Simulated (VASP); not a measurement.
# GaAs (F-43m) in VASP: notebook, part 2 of 2

VASP 6.6.1.

**3. Single point, LDA**

Contents of INCAR:

```
SYSTEM = GaAs
PREC     = Accurate       ! precision mode
ENCUT    = 500            ! plane-wave cutoff, eV
EDIFF    = 1E-6           ! SCF threshold, eV
ISMEAR   = -4             ! smearing method
SIGMA    = 0.1            ! smearing width, eV
LREAL    = .FALSE.        ! projectors in reciprocal space
LASPH    = .TRUE.         ! aspherical terms in the spheres
NELM     = 120            ! most SCF steps
ALGO     = Normal         ! electronic algorithm
ISIF     = 2              ! what is computed and relaxed
LWAVE    = .FALSE.        ! write WAVECAR
LCHARG   = .TRUE.         ! write CHGCAR
GGA      = CA             ! functional
LELF     = .TRUE.         ! ELF
LVHAR    = .TRUE.       
NBANDS   = 16             ! bands
GGA_COMPAT= .FALSE.
```

Contents of KPOINTS:

```
Automatic mesh
0
G
  12 12 12
  0 0 0
```

Contents of POSCAR:

```
GaAs
1.0
    0.0000000000      2.8016907953      2.8016907953
    2.8016907953      0.0000000000      2.8016907953
    2.8016907953      2.8016907953      0.0000000000
Ga As
1 1
Direct
    0.0000000000      0.0000000000      0.0000000000
    0.7500000000      0.7500000000      0.7500000000
```

Potentials or basis: VASP PAW LDA potentials, release 64 (Ga_d, As).

Launch:

```bash
$ cat potpaw_LDA.64/Ga_d/POTCAR potpaw_LDA.64/As/POTCAR > POTCAR
$ mpirun -np 1 vasp_std > vasp.out
```

OUTCAR:

```text
SYSTEM = GaAs
   PREC = Accurate
   ENCUT = 500
   EDIFF = 1E-6
   ISMEAR = -4
   LREAL = .FALSE.
   LASPH = .TRUE.
   NELM = 120
   ISIF = 2
   GGA = CA

 ion  position               nearest neighbor table
   1  0.000  0.000  0.000-   2 2.43   2 2.43   2 2.43   2 2.43
   2  0.750  0.750  0.750-   1 2.43   1 2.43   1 2.43   1 2.43

  LATTYP: Found a face centered cubic cell.
 ALAT       =     5.6033815906

  Lattice vectors:

 A1 = (   0.0000000000,   2.8016907953,   2.8016907953)
 A2 = (   2.8016907953,   0.0000000000,   2.8016907953)
 A3 = (   2.8016907953,   2.8016907953,   0.0000000000)

Analysis of symmetry for initial positions (statically):
=====================================================================
 Subroutine PRICEL returns:
 Original cell was already a primitive cell.

 Routine SETGRP: Setting up the symmetry group for a
 face centered cubic supercell.

 Subroutine GETGRP returns: Found 24 space group operations
 (whereof 24 operations were pure point group operations)
 out of a pool of 48 trial point group operations.

The static configuration has the point symmetry T_d .
[... 161 lines left out ...]

  energy without entropy =       -9.64197154  energy(sigma->0) =       -9.64197154

 E-fermi :   4.1120     XC(G=0): -10.0314

 val. band max:        4.0595316904   @ k =   0.0000   0.0000   0.0000
 cond. band min:       4.5949183285   @ k =   0.0000   0.0000   0.0000
 fundamental gap:      0.5353866381
 Fermi energy:         4.1119922338

 k-point     1 :       0.0000    0.0000    0.0000
  band No.  band energies     occupation
      1     -10.9184      2.00000
      2     -10.9184      2.00000
      3     -10.9184      2.00000
      4     -10.8336      2.00000
      5     -10.8336      2.00000
      6      -8.9002      2.00000
[... 433 lines left out ...]
      3     -10.8897      2.00000
      4     -10.8346      2.00000
      5     -10.8307      2.00000
      6      -6.8559      2.00000
[... 8 lines left out ...]
     15      14.4883      0.00000
     16      15.1638      0.00000

 [... further k-points ...]

------------------------ aborting loop because EDIFF is reached ----------------------------------------

  FORCE on cell =-STRESS in cart. coord.  units (eV):
  Direction    XX          YY          ZZ          XY          YZ          ZX
  --------------------------------------------------------------------------------------
  -------------------------------------------------------------------------------------
  Total        0.0850906      0.0850906      0.0850906     -0.0000000      0.0000000      0.0000000
  in kB        3.0995708      3.0995708      3.0995708     -0.0000000      0.0000000      0.0000000
  external PRESSURE =       3.0995708 kB  Pullay stress =       0.0000000 kB

 VOLUME and BASIS-vectors are now :
 -----------------------------------------------------------------------------
  energy-cutoff  :      500.00
  volume of cell :       43.98
      direct lattice vectors                 reciprocal lattice vectors
     0.000000000  2.801690795  2.801690795    -0.178463662  0.178463662  0.178463662
     2.801690795  0.000000000  2.801690795     0.178463662 -0.178463662  0.178463662
     2.801690795  2.801690795  0.000000000     0.178463662  0.178463662 -0.178463662

 POSITION                                       TOTAL-FORCE (eV/Angst)
 -----------------------------------------------------------------------------------
      0.00000      0.00000      0.00000        -0.000000     -0.000000     -0.000000
      4.20254      4.20254      4.20254         0.000000      0.000000      0.000000
 -----------------------------------------------------------------------------------
    total drift:                                0.000000      0.000000      0.000000

  FREE ENERGIE OF THE ION-ELECTRON SYSTEM (eV)
  ---------------------------------------------------
  free  energy   TOTEN  =        -9.6419715367 eV

  energy  without entropy=       -9.6419715367  energy(sigma->0) =       -9.64197154
```

OSZICAR:

```text
N       E                     dE             d eps       ncg     rms          rms(c)
DAV:   1     0.799553914589E+02    0.79955E+02   -0.88722E+03  2368   0.155E+03
DAV:   2    -0.364013225588E+01   -0.83596E+02   -0.80054E+02  2600   0.299E+02
DAV:   3    -0.978289302657E+01   -0.61428E+01   -0.61224E+01  2752   0.642E+01
DAV:   4    -0.987536606463E+01   -0.92473E-01   -0.92457E-01  2896   0.883E+00
DAV:   5    -0.987666395572E+01   -0.12979E-02   -0.12979E-02  2784   0.923E-01    0.308E+00
DAV:   6    -0.968784243065E+01    0.18882E+00   -0.21778E-01  3576   0.831E+00    0.180E+00
DAV:   7    -0.964518227619E+01    0.42660E-01   -0.65262E-02  3232   0.191E+00    0.524E-01
DAV:   8    -0.964199341792E+01    0.31889E-02   -0.90357E-03  2888   0.104E+00    0.112E-01
DAV:   9    -0.964196166942E+01    0.31749E-04   -0.68045E-04  2832   0.317E-01    0.406E-02
DAV:  10    -0.964196686694E+01   -0.51975E-05   -0.42041E-05  3544   0.708E-02    0.213E-02
DAV:  11    -0.964197168094E+01   -0.48140E-05   -0.70236E-06  2680   0.404E-02    0.278E-03
DAV:  12    -0.964197153670E+01    0.14424E-06   -0.48683E-07  1904   0.109E-02
   1 F= -.96419715E+01 E0= -.96419715E+01  d E =0.000000E+00
```

Wall time 36 s (1 thread of Intel Xeon (Emerald Rapids), shared host); peak memory 0.19 GiB.

What came out:

```
Free energy            : -9.6420 eV
Pressure               : 0.3 GPa
Band gap on the k mesh : 0.54 eV
```

Levels at points of the mesh, in eV from the valence-band top:
| k point | band 5 | band 6 | band 7 | band 8 | band 9 | band 10 | band 11 | band 12 | band 13 | band 14 |
| --- | --- | --- | --- | --- | --- | --- | --- | --- | --- | --- |
| (0.00, 0.00, 0.00) | -14.89 | -12.96 | 0.00 | 0.00 | 0.00 | 0.54 | 3.68 | 3.68 | 3.68 | 7.43 |
| (0.50, 0.00, 0.00) | -14.89 | -11.11 | -6.84 | -1.19 | -1.19 | 0.94 | 4.59 | 4.59 | 7.59 | 10.41 |
| (0.50, 0.50, 0.00) | -14.88 | -10.34 | -7.00 | -2.79 | -2.79 | 1.29 | 1.54 | 10.26 | 10.26 | 11.04 |

Caveat: semilocal functionals underestimate gaps, and a narrow one can read as zero. A k mesh can miss the band edges.

**4. Single point, PBEsol**

Contents of INCAR:

```
PREC = Accurate
ENCUT = 500
EDIFF = 1E-6
ISMEAR = 0
SIGMA = 0.02
LREAL = False
LASPH = True
NELM = 120
ALGO = Normal
ISIF = 2
LWAVE = False
LCHARG = False
GGA = PS
NBANDS = 16
GGA_COMPAT = False
```

Contents of KPOINTS:

```
regular mesh
0
Gamma
  12 12 12
```

POSCAR is that of step 3.

Potentials or basis: VASP PAW PBE potentials, release 64 (Ga_d, As).

Launch:

```bash
$ cat potpaw_PBE.64/Ga_d/POTCAR potpaw_PBE.64/As/POTCAR > POTCAR
$ mpirun -np 1 vasp_std > vasp.out
```

It took 50 s on 1 thread of Intel Xeon (Emerald Rapids), shared host; peak memory 0.2 GiB.

It converged, with:

| Item | Value |
| --- | --- |
| Free energy | -9.0821 eV |
| Pressure | 2.4 GPa |
| Band gap on the k mesh | 0.66 eV |

Levels at points of the mesh, in eV from the valence-band top:
```csv
k point,band 7,band 8,band 9,band 10,band 11,band 12
"(0.00, 0.00, 0.00)",0.00,0.00,0.00,0.66,3.70,3.70
"(0.50, 0.00, 0.00)",-6.83,-1.19,-1.19,1.00,4.59,4.59
"(0.50, 0.50, 0.00)",-6.98,-2.79,-2.79,1.30,1.56,10.34
```

Caveat: semilocal functionals underestimate gaps, and a narrow one can read as zero; the PAW data sets were made with another functional, which shifts forces and pressure a little.

**5. Summary**

```tsv
level	potentials or basis	smearing	gap on the mesh (eV)	pressure (GPa)
LDA	VASP PAW LDA potentials, release 64 (Ga_d, As)	gaussian 0.02 eV	0.54	0.3
LDA	VASP PAW LDA potentials, release 64 (Ga_d, As)	tetrahedron	0.54	0.3
PBEsol	VASP PAW PBE potentials, release 64 (Ga_d, As)	gaussian 0.02 eV	0.66	2.4
```

Alike in all rows: task single point; no spin polarisation; cell as given; k mesh 12 × 12 × 12; cutoff (eV) 500.

Caveats: semilocal functionals underestimate gaps, and a narrow one can read as zero; the PAW data sets were made with another functional, which shifts forces and pressure a little (at least some runs).

Total energies depend on the potentials used, so only differences within one code and one set of settings carry meaning.
